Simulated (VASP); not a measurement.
# GaN (l.b) in VASP: single point with LDA

Aim: the single point of GaN (l.b) with LDA.

All numbers are computed with VASP 6.6.1; they aren't measurements. Logs are shortened: lines on timing, memory, paths and dates and some standing lists are left out, and cuts for length are marked.

**1. The cell of the first run**

The cell holds a slab with vacuum, 2 atoms: a = 3.200 Å, b = 3.200 Å, c = 21.360 Å, α = 90.00°, β = 90.00°, γ = 120.00°.

**2. Single point, LDA**

Contents of INCAR:

```
PREC = Accurate ; ENCUT = 520
EDIFF = 1E-6 ; ISMEAR = 0
SIGMA = 0.04 ; LREAL = False
LASPH = True ; NELM = 120
ALGO = Normal ; ISIF = 2
LWAVE = False ; LCHARG = False
LDIPOL = True ; IDIPOL = 3
DIPOL = 0.5 0.5 0.653 ; GGA = CA
NBANDS = 16 ; GGA_COMPAT = False
NELMDL = -8
```

Contents of KPOINTS:

```
regular mesh
0
Gamma
  12 12 1
```

Contents of POSCAR:

```
GaN
1.0
    3.2004892602      0.0000000000      0.0000000000
   -1.6002446301      2.7717050039      0.0000000000
    0.0000000000      0.0000000000     21.3600000000
Ga N
1 1
Direct
    0.3333333333      0.6666666667      0.6527603822
    0.0000000000      0.0000000000      0.6534107416
```

Potentials or basis: VASP PAW LDA potentials, release 64 (Ga_d, N).

The run is started by

```console
$ cat potpaw_LDA.64/Ga_d/POTCAR potpaw_LDA.64/N/POTCAR > POTCAR
$ mpirun -np 1 vasp_std > vasp.out
```

OUTCAR:

```text
PREC = Accurate
   ENCUT = 520
   EDIFF = 1E-6
   ISMEAR = 0
   LREAL = False
   LASPH = True
   NELM = 120
   ISIF = 2
   GGA = CA
   NELMDL = -8

 ion  position               nearest neighbor table
   1  0.333  0.667  0.653-   2 1.85   2 1.85   2 1.85
   2  0.000  0.000  0.653-   1 1.85   1 1.85   1 1.85

  LATTYP: Found a hexagonal cell.
 ALAT       =     3.2004892602
 C/A-ratio  =     6.6739795898

  Lattice vectors:

 A1 = (   3.2004892602,   0.0000000000,   0.0000000000)
 A2 = (  -1.6002446301,   2.7717050039,   0.0000000000)
 A3 = (   0.0000000000,   0.0000000000,  21.3600000000)

Analysis of symmetry for initial positions (statically):
=====================================================================
 Subroutine PRICEL returns:
 Original cell was already a primitive cell.

 Routine SETGRP: Setting up the symmetry group for a
 hexagonal supercell.

 Subroutine GETGRP returns: Found  6 space group operations
 (whereof  6 operations were pure point group operations)
 out of a pool of 24 trial point group operations.

The static configuration has the point symmetry C_3v.

Analysis of symmetry for dynamics (positions and initial velocities):
=====================================================================
 Subroutine PRICEL returns:
 Original cell was already a primitive cell.

 Routine SETGRP: Setting up the symmetry group for a
 hexagonal supercell.

 Subroutine GETGRP returns: Found  6 space group operations
 (whereof  6 operations were pure point group operations)
 out of a pool of 24 trial point group operations.

The dynamic configuration has the point symmetry C_3v.

 Subroutine INISYM returns: Found  6 space group operations
 (whereof  6 operations are pure point group operations),
 and found     1 'primitive' translations

----------------------------------------------------------------------------------------

                                     Primitive cell

  volume of cell :     189.4805

  direct lattice vectors                    reciprocal lattice vectors
     3.200489260  0.000000000  0.000000000     0.312452228  0.180394378  0.000000000
    -1.600244630  2.771705004  0.000000000     0.000000000  0.360788756  0.000000000
     0.000000000  0.000000000 21.360000000     0.000000000  0.000000000  0.046816479

  length of vectors
     3.200489260  3.200489260 21.360000000     0.360788756  0.360788756  0.046816479

  position of ions in fractional coordinates (direct lattice)
     0.333333333  0.666666667  0.652760382
     0.000000000  0.000000000  0.653410742

  ion indices of the primitive-cell ions
   primitive index   ion index
                 1           1
                 2           2

----------------------------------------------------------------------------------------

 KPOINTS: regular mesh

Automatic generation of k-mesh.
 Grid dimensions read from file:
 generate k-points for:   12   12    1

 Generating k-lattice:

  Cartesian coordinates                     Fractional coordinates (reciprocal lattice)
     0.026037686  0.015032865  0.000000000     0.083333333  0.000000000  0.000000000
     0.000000000  0.030065730  0.000000000     0.000000000  0.083333333  0.000000000
     0.000000000  0.000000000  0.046816479     0.000000000  0.000000000  1.000000000

  Length of vectors
     0.030065730  0.030065730  0.046816479

  Shift w.r.t. Gamma in fractional coordinates (k-lattice)
     0.000000000  0.000000000  0.000000000

 Subroutine IBZKPT returns following result:
 ===========================================

 Found     19 irreducible k-points:

 Following reciprocal coordinates:
            Coordinates               Weight
  0.000000  0.000000  0.000000      1.000000
  0.083333 -0.000000  0.000000      6.000000
  0.166667 -0.000000  0.000000      6.000000
  0.250000 -0.000000  0.000000      6.000000
  0.333333 -0.000000  0.000000      6.000000
  0.416667 -0.000000  0.000000      6.000000
[... 11 lines left out ...]
  0.333333  0.250000  0.000000     12.000000
  0.333333  0.333333  0.000000      2.000000
   k-points           NKPTS =     19   k-points in BZ     NKDIM =     19   number of bands    NBANDS=     16
   number of dos      NEDOS =    301   number of ions     NIONS =      2
   total plane-waves  NPLWV =  92160
   dimension x,y,z NGX =    24 NGY =   24 NGZ =  160
   dimension x,y,z NGXF=    48 NGYF=   48 NGZF=  320
   ions per type =               1   1
   NGX,Y,Z   is equivalent  to a cutoff of  12.47, 12.47, 12.45 a.u.
   NGXF,Y,Z  is equivalent  to a cutoff of  24.93, 24.93, 24.91 a.u.
 SYSTEM =  unknown system
   PREC   = accura    normal or accurate (medium, high low for compatibility)
   ISTART =      0    job   : 0-new  1-cont  2-samecut
   ICHARG =      2    charge: 1-file 2-atom 10-const
   ISPIN  =      1    spin polarized calculation?
   LNONCOLLINEAR =      F non collinear calculations
   LSORBIT =      F    spin-orbit coupling
   LASPH  =      T    aspherical Exc in radial PAW
   ENCUT  =  520.0 eV  38.22 Ry    6.18 a.u.   5.95  5.95 39.72*2*pi/ulx,y,z
   NELM   =    120;   NELMIN=  2; NELMDL= -8     # of ELM steps
   EDIFF  = 0.1E-05   stopping-criterion for ELM
   LREAL  =      F    real-space projection
   EDIFFG = 0.1E-04   stopping-criterion for IOM
   NSW    =      0    number of steps for IOM
   IBRION =     -1    ionic relax: 0-MD 1-quasi-New 2-CG
   NFREE  =      0    steps in history (QN), initial steepest desc. (CG)
   ISIF   =      2    stress and relaxation
   ISYM   =      2    0-nonsym 1-usesym 2-fastsym
   POTIM  = 0.5000    time-step for ionic-motion
   TEBEG  =    0.0;   TEEND  =   0.0 temperature during run
   PSTRESS=    0.0 pullay stress
   NELECT =      18.0000    total number of electrons
   NUPDOWN=      -1.0000    fix difference up-down
   EMIN   =  10.00;   EMAX   =-10.00  energy-range for DOS
   EFERMI =   0.00;   METHOD = LEGACY
   ISMEAR =     0;   SIGMA  =   0.04  broadening in eV -4-tet -1-fermi 0-gaus
   EFERMI_NEDOS =   21; number of points for ismear=-14 and -15
   IALGO  =     38    algorithm
   IMIX   =      4    mixing-type and parameters
     AMIX     =   0.40;   BMIX     =  1.00
     AMIX_MAG =   1.60;   BMIX_MAG =  1.00
  volume/ion in A,a.u.               =      94.74       639.34
  Fermi-wavevector in a.u.,A,eV,Ry     =   0.746983  1.411593  7.591830  0.557984
  Thomas-Fermi vector in A             =   1.842932
   LORBIT       =      0    0 simple, 1 ext, 2 COOP (PROOUT), +10 PAW based schemes
   GGA     = CA    functional components
   LHFCALC =     F    Hartree Fock is set to
   AEXX    =    0.0000 exact exchange contribution
   IVDW    =     0    specifies the selected vdW correction
   LEPSILON=     F    determine dielectric tensor
   LRPA    =     F    only Hartree local field effects (RPA)
 non-spin polarized calculation
 Gauss-broadening in eV      SIGMA  =   0.04
  energy-cutoff  :      520.00
  volume of cell :      189.48
 maximum number of plane-waves:      5141
 NGX is ok and might be reduce to    24
   NGX = 11   NGY = 11   NGZ = 79

 dipolmoment           0.000000      0.000000     -0.000001 electrons x Angstroem

 number of electron      17.9999992 magnetization

 dipolmoment           0.000000      0.000000      0.004083 electrons x Angstroem

 Free energy of the ion-electron system (eV)
  ---------------------------------------------------
  ext. energy  EPLUGINS =         0.00000000
  ---------------------------------------------------
  free energy    TOTEN  =       -12.92514845 eV

  energy without entropy =      -12.92514845  energy(sigma->0) =      -12.92514845

 E-fermi :  -4.1895     XC(G=0):  -2.1524

 val. band max:       -4.3967652269   @ k =   0.3333   0.3333   0.0000
 cond. band min:      -2.1861966289   @ k =   0.0000   0.0000   0.0000
 fundamental gap:      2.2105685979
 Fermi energy:        -4.1895141568

 k-point     1 :       0.0000    0.0000    0.0000
  band No.  band energies     occupation
      1     -19.6413      2.00000
      2     -17.8983      2.00000
      3     -17.8983      2.00000
      4     -17.6288      2.00000
      5     -17.6288      2.00000
      6     -16.8727      2.00000
[... 8 lines left out ...]
     15       2.9079      0.00000
     16       3.2358      0.00000

 k-point     2 :       0.0833   -0.0000    0.0000
  band No.  band energies     occupation
      1     -19.5886      2.00000
      2     -17.9009      2.00000
      3     -17.8784      2.00000
      4     -17.6375      2.00000
      5     -17.6300      2.00000
      6     -16.8336      2.00000
[... 8 lines left out ...]
     15       3.0594      0.00000
     16       3.3045      0.00000

 k-point     3 :       0.1667   -0.0000    0.0000
  band No.  band energies     occupation
      1     -19.4500      2.00000
      2     -17.9012      2.00000
      3     -17.8231      2.00000
      4     -17.6610      2.00000
      5     -17.6335      2.00000
      6     -16.7093      2.00000
[... 8 lines left out ...]
     15       3.4800      0.00000
     16       3.5110      0.00000

 k-point     4 :       0.2500   -0.0000    0.0000
  band No.  band energies     occupation
      1     -19.2794      2.00000
      2     -17.8843      2.00000
      3     -17.7456      2.00000
      4     -17.6924      2.00000
      5     -17.6382      2.00000
      6     -16.4813      2.00000
[... 8 lines left out ...]
     15       3.8847      0.00000
     16       3.9647      0.00000
[... 229 lines left out ...]
 k-point    17 :       0.2500    0.2500    0.0000
  band No.  band energies     occupation
      1     -19.0026      2.00000
      2     -17.8608      2.00000
      3     -17.7335      2.00000
      4     -17.6673      2.00000
      5     -17.6029      2.00000
      6     -15.5972      2.00000
[... 8 lines left out ...]
     15       5.3966      0.00000
     16       5.4943      0.00000

 k-point    18 :       0.3333    0.2500    0.0000
  band No.  band energies     occupation
      1     -18.9610      2.00000
      2     -17.8493      2.00000
      3     -17.7373      2.00000
      4     -17.6760      2.00000
      5     -17.5917      2.00000
      6     -15.3267      2.00000
[... 8 lines left out ...]
     15       6.3602      0.00000
     16       6.3927      0.00000

 k-point    19 :       0.3333    0.3333    0.0000
  band No.  band energies     occupation
      1     -18.9419      2.00000
      2     -17.8517      2.00000
      3     -17.7346      2.00000
      4     -17.6832      2.00000
      5     -17.5919      2.00000
      6     -15.2161      2.00000
[... 8 lines left out ...]
     15       7.0386      0.00000
     16       7.4612      0.00000

------------------------ aborting loop because EDIFF is reached ----------------------------------------

 vacuum level on the upper side and lower side of the slab       (xc-potential included)        -0.095        -0.173

  FORCE on cell =-STRESS in cart. coord.  units (eV):
  Direction    XX          YY          ZZ          XY          YZ          ZX
  --------------------------------------------------------------------------------------
  -------------------------------------------------------------------------------------
  Total       -1.4466818     -1.4466818     -0.0130430      0.0000000     -0.0000000      0.0000000
  in kB      -12.2326055    -12.2326055     -0.1102869      0.0000000     -0.0000000      0.0000000
  external PRESSURE =      -8.1918327 kB  Pullay stress =       0.0000000 kB

 VOLUME and BASIS-vectors are now :
 -----------------------------------------------------------------------------
  energy-cutoff  :      520.00
  volume of cell :      189.48
      direct lattice vectors                 reciprocal lattice vectors
     3.200489260  0.000000000  0.000000000     0.312452228  0.180394378  0.000000000
    -1.600244630  2.771705004  0.000000000     0.000000000  0.360788756  0.000000000
     0.000000000  0.000000000 21.360000000     0.000000000  0.000000000  0.046816479

 POSITION                                       TOTAL-FORCE (eV/Angst)
 -----------------------------------------------------------------------------------
     -0.00000      1.84780     13.94296         0.000000     -0.000000      0.060659
      0.00000      0.00000     13.95685        -0.000000      0.000000     -0.060659
 -----------------------------------------------------------------------------------
    total drift:                               -0.000006      0.000004     -0.000596

  FREE ENERGIE OF THE ION-ELECTRON SYSTEM (eV)
  ---------------------------------------------------
  free  energy   TOTEN  =       -12.9251484520 eV

  energy  without entropy=      -12.9251484520  energy(sigma->0) =      -12.92514845

 vacuum level on the upper side and lower side of the slab         1.139         1.056
```

Run time: 2.2 min. Hardware: 1 thread of AMD EPYC 7R13, shared host; peak memory 0.22 GiB.

What came out:

- Free energy: -12.9251 eV
- Largest force: 0.061 eV/Å
- Band gap on the k mesh: 2.21 eV, indirect (least direct gap 2.54 eV)

Forces in eV/Å, atoms in the order of the input:
```
Ga   0.000  0.000  0.061
N    0.000  0.000 -0.061
```
